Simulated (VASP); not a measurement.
Crystal: Al.

```
Al
1.0
     0.00000    2.02003    2.02003
     2.02003    0.00000    2.02003
     2.02003    2.02003    0.00000
Al
1
Direct
  0.00000 0.00000 0.00000
```

Base run:

```yaml
Program: VASP 6.6.1
Functional: r2SCAN
Potentials_or_basis: VASP PAW PBE potentials, release 64 (Al)
Cutoff: 550 eV
k_mesh: 17 × 17 × 17
Occupations: fermi-dirac, width 0.05 eV
Spin: no spin polarisation
```

Its results: band gap on the k mesh zero (an odd number of electrons rules out a gap without spin polarisation); pressure -3.3 GPa.

Problem. The run is repeated on the same cell with these changes: functional from r2SCAN to PBEsol; cutoff from 550 eV to 500 eV. What comes out?

Solution. Band gap on the k mesh zero (an odd number of electrons rules out a gap without spin polarisation); pressure -1.5 GPa.

Caveats: the PAW data sets were made with another functional, which shifts forces and pressure a little; the cell stands under tension (at least some runs).

Wall time of the runs: PBEsol single point, 26 s; r2SCAN single point, 2 min. They ran on one MPI rank of Intel Xeon 8481C. Launch command: `mpirun -np 1 vasp_std > vasp.out`. The times give a sense of scale, and aren't a controlled comparison. The hosts were shared with other jobs.
